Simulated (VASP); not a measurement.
# La2O3 (C2/m) in VASP: electric field gradients with PBE

Aim: the electric field gradients of La2O3 with PBE.

Program: VASP 6.6.1. These are calculated values, not measurements. Logs are shortened: lines on timing, memory, paths and dates and some standing lists are left out, and cuts for length are marked.

**1. The cell of the first run**

Symmetry: C2/m, No. 12, monoclinic system. Conventional cell: a = 14.764 Å, b = 3.798 Å, c = 9.224 Å, α = 90.00°, β = 100.30°, γ = 90.00°. La (site symmetry m) has 7 O at 2.39 to 2.87 Å within 3.2 Å. La (site symmetry m) has 7 O at 2.38 to 2.85 Å within 3.1 Å. Within 3.1 Å of La (site symmetry m) lie 6 O at 2.36 to 2.67 Å. Within 3.3 Å of O (site symmetry m) lie 5 La at 2.38 to 3.24 Å and 6 O at 3.13 to 3.29 Å. Within 3.2 Å of O (site symmetry m) lie 5 La at 2.39 to 2.68 Å and 6 O at 3.08 to 3.15 Å. Within 3.1 Å of O (site symmetry m) lie 4 La at 2.37 to 2.52 Å and 3 O at 2.85 to 3.08 Å. O (site symmetry m) has 4 La at 2.36 to 2.41 Å and 3 O at 2.87 to 3.08 Å within 3.1 Å. Within 3.6 Å of O (site symmetry 2/m) lie 6 La at 2.67 to 2.87 Å and 10 O at 3.26 to 3.52 Å.

**2. Electric field gradients, PBE**

File INCAR:

```
PREC     = Accurate       # precision mode
ENCUT    = 520            # plane-wave cutoff, eV
EDIFF    = 1E-8           # SCF threshold, eV
ISMEAR   = -1             # smearing method
SIGMA    = 0.02           # smearing width, eV
LREAL    = Auto         
LASPH    = True           # aspherical terms in the spheres
NELM     = 80             # most SCF steps
ALGO     = Normal         # electronic algorithm
ISIF     = 2              # what is computed and relaxed
LWAVE    = False          # write WAVECAR
LCHARG   = False          # write CHGCAR
GGA      = PE             # functional
LEFG     = True         
NBANDS   = 73             # bands
```

File KPOINTS:

```
regular mesh
0
Gamma
  6 6 3
```

File POSCAR:

```
La2O3
1.0
    7.3818640000     -1.8990480000      0.0000000000
    7.3818640000      1.8990480000      0.0000000000
   -1.6500300000      0.0000000000      9.0754960000
La O
6 9
Direct
    0.3095680000      0.3095680000      0.8616630000
    0.6344860000      0.6344860000      0.4925260000
    0.6904320000      0.6904320000      0.1383370000
    0.0329520000      0.0329520000      0.8120110000
    0.3655140000      0.3655140000      0.5074740000
    0.9670480000      0.9670480000      0.1879890000
    0.2002990000      0.2002990000      0.6272990000
    0.1281210000      0.1281210000      0.2863470000
    0.5258410000      0.5258410000      0.6566500000
    0.1759280000      0.1759280000      0.9748510000
    0.8240720000      0.8240720000      0.0251490000
    0.7997010000      0.7997010000      0.3727010000
    0.4741590000      0.4741590000      0.3433500000
    0.8718790000      0.8718790000      0.7136530000
    0.5000000000      0.5000000000      0.0000000000
```

Potentials or basis: VASP PAW PBE potentials, release 64 (La, O).

On the command line:

```sh
$ cat potpaw_PBE.64/La/POTCAR potpaw_PBE.64/O/POTCAR > POTCAR
$ mpirun -np 1 vasp_std > vasp.out
```

OUTCAR:

```text
PREC = Accurate
   ENCUT = 520
   EDIFF = 1E-8
   ISMEAR = -1
   LREAL = Auto
   LASPH = True
   NELM = 80
   ISIF = 2
   GGA = PE

 ion  position               nearest neighbor table
   1  0.310  0.310  0.862-  10 2.39  11 2.41  11 2.41   7 2.46  14 2.60  14 2.60   5 3.51
   2  0.634  0.634  0.493-   7 2.38   7 2.38   9 2.39  13 2.52   8 2.68   8 2.68   3 3.51
   3  0.690  0.690  0.138-  11 2.39  10 2.41  10 2.41  12 2.46   8 2.60   8 2.60   2 3.51
   4  0.033  0.033  0.812-  10 2.36   9 2.37   9 2.37  14 2.39  15 2.67  15 2.67
   5  0.366  0.366  0.507-  12 2.38  12 2.38  13 2.39   9 2.52  14 2.68  14 2.68   1 3.51
   6  0.967  0.967  0.188-  11 2.36  13 2.37  13 2.37   8 2.39  15 2.67  15 2.67
   7  0.200  0.200  0.627-   2 2.38   2 2.38   1 2.46
   8  0.128  0.128  0.286-   6 2.39   3 2.60   3 2.60   2 2.68   2 2.68
   9  0.526  0.526  0.657-   4 2.37   4 2.37   2 2.39   5 2.52
  10  0.176  0.176  0.975-   4 2.36   1 2.39   3 2.41   3 2.41
  11  0.824  0.824  0.025-   6 2.36   3 2.39   1 2.41   1 2.41
  12  0.800  0.800  0.373-   5 2.38   5 2.38   3 2.46
  13  0.474  0.474  0.343-   6 2.37   6 2.37   5 2.39   2 2.52
  14  0.872  0.872  0.714-   4 2.39   1 2.60   1 2.60   5 2.68   5 2.68
  15  0.500  0.500  0.000-   4 2.67   4 2.67   6 2.67   6 2.67

  LATTYP: Found a base centered monoclinic cell.
 ALAT       =    14.7637280000
 B/A-ratio  =     0.2572586003
 C/A-ratio  =     0.6247929909
 COS(beta)  =    -0.1788791227

  Lattice vectors:

 A1 = (   7.3818640000,  -1.8990480000,   0.0000000000)
 A2 = (   7.3818640000,   1.8990480000,   0.0000000000)
 A3 = (  -1.6500300000,   0.0000000000,   9.0754960000)

Analysis of symmetry for initial positions (statically):
=====================================================================
 Subroutine PRICEL returns:
 Original cell was already a primitive cell.

 Routine SETGRP: Setting up the symmetry group for a
 base centered monoclinic supercell.

 Subroutine GETGRP returns: Found  4 space group operations
 (whereof  4 operations were pure point group operations)
 out of a pool of  4 trial point group operations.

The static configuration has the point symmetry C_2h.

Analysis of symmetry for dynamics (positions and initial velocities):
=====================================================================
 Subroutine PRICEL returns:
 Original cell was already a primitive cell.

 Routine SETGRP: Setting up the symmetry group for a
 base centered monoclinic supercell.

 Subroutine GETGRP returns: Found  4 space group operations
 (whereof  4 operations were pure point group operations)
 out of a pool of  4 trial point group operations.

The dynamic configuration has the point symmetry C_2h.

 Subroutine INISYM returns: Found  4 space group operations
 (whereof  4 operations are pure point group operations),
 and found     1 'primitive' translations

----------------------------------------------------------------------------------------

                                     Primitive cell

  volume of cell :     254.4499

  direct lattice vectors                    reciprocal lattice vectors
     7.381864000 -1.899048000  0.000000000     0.067733570 -0.263289817  0.012314745
     7.381864000  1.899048000  0.000000000     0.067733570  0.263289817  0.012314745
    -1.650030000  0.000000000  9.075496000     0.000000000  0.000000000  0.110186815

  length of vectors
     7.622224047  7.622224047  9.224273773     0.272141539  0.272141539  0.110186815

  position of ions in fractional coordinates (direct lattice)
     0.309568000  0.309568000  0.861663000
     0.634486000  0.634486000  0.492526000
     0.690432000  0.690432000  0.138337000
     0.032952000  0.032952000  0.812011000
     0.365514000  0.365514000  0.507474000
     0.967048000  0.967048000  0.187989000
     0.200299000  0.200299000  0.627299000
     0.128121000  0.128121000  0.286347000
     0.525841000  0.525841000  0.656650000
     0.175928000  0.175928000  0.974851000
     0.824072000  0.824072000  0.025149000
     0.799701000  0.799701000  0.372701000
     0.474159000  0.474159000  0.343350000
     0.871879000  0.871879000  0.713653000
     0.500000000  0.500000000  0.000000000

  ion indices of the primitive-cell ions
   primitive index   ion index
                 1           1
                 2           2
                 3           3
                 4           4
                 5           5
                 6           6
                 7           7
                 8           8
                 9           9
                10          10
                11          11
                12          12
                13          13
[... 97 lines left out ...]
  Thomas-Fermi vector in A             =   2.407065
   LORBIT       =      0    0 simple, 1 ext, 2 COOP (PROOUT), +10 PAW based schemes
   GGA     = PE    functional components
   LHFCALC =     F    Hartree Fock is set to
   AEXX    =    0.0000 exact exchange contribution
   IVDW    =     0    specifies the selected vdW correction
   LEPSILON=     F    determine dielectric tensor
   LRPA    =     F    only Hartree local field effects (RPA)
 non-spin polarized calculation
  energy-cutoff  :      520.00
  volume of cell :      254.45
 maximum number of plane-waves:      6881
 NGX is ok and might be reduce to    60

 number of electron     120.0000002 magnetization

 Free energy of the ion-electron system (eV)
  ---------------------------------------------------
  ext. energy  EPLUGINS =         0.00000000
  ---------------------------------------------------
  free energy    TOTEN  =      -125.39878396 eV

  energy without entropy =     -125.39878396  energy(sigma->0) =     -125.39878396

 E-fermi :   6.1483     XC(G=0): -10.2584

 val. band max:        5.6437809966   @ k =   0.5000   0.0000  -0.0000
 cond. band min:       9.0890327486   @ k =   0.5000   0.5000  -0.0000
 fundamental gap:      3.4452517520
 Fermi energy:         6.1483209194

 k-point     1 :       0.0000    0.0000    0.0000
  band No.  band energies     occupation
      1     -24.2860      2.00000
      2     -24.1476      2.00000
      3     -24.1471      2.00000
      4     -24.0776      2.00000
      5     -23.9885      2.00000
      6     -23.9832      2.00000
[... 1789 lines left out ...]
     71      10.6634      0.00000
     72      10.7130      0.00000

 [... further k-points ...]

 [bands above 72 left out]

------------------------ aborting loop because EDIFF is reached ----------------------------------------

  FORCE on cell =-STRESS in cart. coord.  units (eV):
  Direction    XX          YY          ZZ          XY          YZ          ZX
  --------------------------------------------------------------------------------------
  -------------------------------------------------------------------------------------
  Total        0.1313200      0.0492117      0.0529709      0.0000000      0.0000000     -0.0356850
  in kB        0.8268737      0.3098681      0.3335384      0.0000000      0.0000000     -0.2246952
  external PRESSURE =       0.4900934 kB  Pullay stress =       0.0000000 kB

 VOLUME and BASIS-vectors are now :
 -----------------------------------------------------------------------------
  energy-cutoff  :      520.00
  volume of cell :      254.45
      direct lattice vectors                 reciprocal lattice vectors
     7.381864000 -1.899048000  0.000000000     0.067733570 -0.263289817  0.012314745
     7.381864000  1.899048000  0.000000000     0.067733570  0.263289817  0.012314745
    -1.650030000  0.000000000  9.075496000     0.000000000  0.000000000  0.110186815

 POSITION                                       TOTAL-FORCE (eV/Angst)
 -----------------------------------------------------------------------------------
      3.14861      0.00000      7.82002        -0.026356      0.000000      0.000512
      8.55470      0.00000      4.46992        -0.022711      0.000000      0.014873
      9.96509      0.00000      1.25548         0.026356      0.000000     -0.000512
     -0.85335      0.00000      7.36940        -0.001150      0.000000      0.013779
      4.55900      0.00000      4.60558         0.022711      0.000000     -0.014873
     13.96705      0.00000      1.70609         0.001150      0.000000     -0.013779
      1.92210      0.00000      5.69305        -0.015837      0.000000      0.019617
      1.41906      0.00000      2.59874         0.014160      0.000000      0.008536
      6.67988      0.00000      5.95942         0.000550      0.000000     -0.000948
      0.98882      0.00000      8.84726        -0.003894      0.000000     -0.001537
     12.12488      0.00000      0.22824         0.003894      0.000000      0.001537
     11.19160      0.00000      3.38245         0.015837      0.000000     -0.019617
      6.43382      0.00000      3.11607        -0.000550      0.000000      0.000948
     11.69464      0.00000      6.47675        -0.014160      0.000000     -0.008536
      7.38186      0.00000      0.00000        -0.000000      0.000000      0.000000
 -----------------------------------------------------------------------------------
    total drift:                                0.000000     -0.000000     -0.000000

  FREE ENERGIE OF THE ION-ELECTRON SYSTEM (eV)
  ---------------------------------------------------
  free  energy   TOTEN  =      -125.3987839586 eV

  energy  without entropy=     -125.3987839586  energy(sigma->0) =     -125.39878396

 Electric field gradients (V/A^2)
---------------------------------------------------------------------
 ion       V_xx      V_yy      V_zz      V_xy      V_xz      V_yz
---------------------------------------------------------------------
   1      81.499   -25.204   -56.295     0.000    43.444     0.000
   2      41.804   -35.761    -6.043     0.000   -15.412    -0.000
   3      81.499   -25.204   -56.295     0.000    43.444     0.000
   4      22.907   -24.082     1.175    -0.000  -183.188    -0.000
   5      41.804   -35.761    -6.043     0.000   -15.412     0.000
   6      22.907   -24.082     1.175     0.000  -183.188    -0.000
   7      17.828   -19.358     1.531    -0.000   -14.640     0.000
   8     -18.625    14.148     4.477     0.000    -7.612    -0.000
   9       4.995    -2.911    -2.084    -0.000     3.921     0.000
  10      -5.285     4.165     1.120    -0.000    -4.604    -0.000
  11      -5.285     4.165     1.120    -0.000    -4.604    -0.000
  12      17.828   -19.358     1.531     0.000   -14.640    -0.000
  13       4.995    -2.911    -2.084    -0.000     3.921     0.000
  14     -18.625    14.148     4.477    -0.000    -7.612     0.000
  15       4.353     0.670    -5.024    -0.000    11.593    -0.000
---------------------------------------------------------------------

 Electric field gradients after diagonalization (V/A^2)
 (convention: |V_zz| > |V_xx| > |V_yy|)
----------------------------------------------------------------------
 ion       V_xx      V_yy      V_zz     asymmetry (V_yy - V_xx)/ V_zz
----------------------------------------------------------------------
   1     -68.848   -25.204    94.053       0.464
   2     -35.761   -10.578    46.338       0.543
   3     -68.848   -25.204    94.053       0.464
   4    -171.469   -24.082   195.551       0.754
   5     -35.761   -10.578    46.338       0.543
   6    -171.469   -24.082   195.551       0.754
   7     -19.358    -7.076    26.434       0.465
   8      14.148     6.760   -20.908       0.353
   9      -3.827    -2.911     6.738       0.136
  10       4.165     3.525    -7.691       0.083
  11       4.165     3.525    -7.691       0.083
  12     -19.358    -7.076    26.434       0.465
  13      -3.827    -2.911     6.738       0.136
  14      14.148     6.760   -20.908       0.353
  15      12.170     0.670   -12.840       0.896
----------------------------------------------------------------------

           NMR quadrupolar parameters

 Cq : quadrupolar parameter    Cq=e*Q*V_zz/h
 eta: asymmetry parameters     (V_yy - V_xx)/ V_zz
 Q  : nuclear electric quadrupole moment in mb (millibarn)
----------------------------------------------------------------------
 ion       Cq(MHz)       eta       Q (mb)
----------------------------------------------------------------------
   1       0.227       0.464       1.000
   2       0.112       0.543       1.000
   3       0.227       0.464       1.000
   4       0.473       0.754       1.000
   5       0.112       0.543       1.000
   6       0.473       0.754       1.000
   7       0.064       0.465       1.000
   8      -0.051       0.353       1.000
   9       0.016       0.136       1.000
  10      -0.019       0.083       1.000
  11      -0.019       0.083       1.000
  12       0.064       0.465       1.000
  13       0.016       0.136       1.000
  14      -0.051       0.353       1.000
  15      -0.031       0.896       1.000
----------------------------------------------------------------------
```

Wall time 2.3 h (1 thread of Oxide Virtual Turin-like, shared host); peak memory 0.76 GiB.

Results:

```yaml
Free_energy: -125.3988 eV
Pressure: 0.0 GPa
Largest_force: 0.027 eV/Å
Band_gap_on_the_k_mesh: 3.45 eV (least direct gap 3.65 eV)
Largest_electric_field_gradient_by_atom: La +94.1, +46.3, +195.6 (each value once); O +26.4, -20.9, +6.7, -7.7, -12.8 (each value once) V/Å²
```

Forces on the atoms (eV/Å):
```
La  -0.026  0.000  0.001
La  -0.023  0.000  0.015
La   0.026  0.000 -0.001
La  -0.001  0.000  0.014
La   0.023  0.000 -0.015
La   0.001  0.000 -0.014
O   -0.016  0.000  0.020
O    0.014  0.000  0.009
O    0.001  0.000 -0.001
O   -0.004  0.000 -0.002
O    0.004  0.000  0.002
O    0.016  0.000 -0.020
O   -0.001  0.000  0.001
O   -0.014  0.000 -0.009
O    0.000  0.000  0.000
```

Electric field gradients, principal values (V/Å²):
```
atom    least    middle  greatest (by size)
1 La  -25.204   -68.848              94.053
2 La  -10.578   -35.761              46.338
3 La  -25.204   -68.848              94.053
4 La  -24.082  -171.469             195.551
5 La  -10.578   -35.761              46.338
6 La  -24.082  -171.469             195.551
 7 O   -7.076   -19.358              26.434
 8 O    6.760    14.148             -20.908
 9 O   -2.911    -3.827               6.738
10 O    3.525     4.165              -7.691
11 O    3.525     4.165              -7.691
12 O   -7.076   -19.358              26.434
13 O   -2.911    -3.827               6.738
14 O    6.760    14.148             -20.908
15 O    0.670    12.170             -12.840
```

Caveat: without QUAD_EFG the Cq values of the log hold for a quadrupole moment of 1 mb, not for the nuclei; spin-orbit coupling is left out, which moves the levels of the heavy elements. A k mesh can miss the band edges.
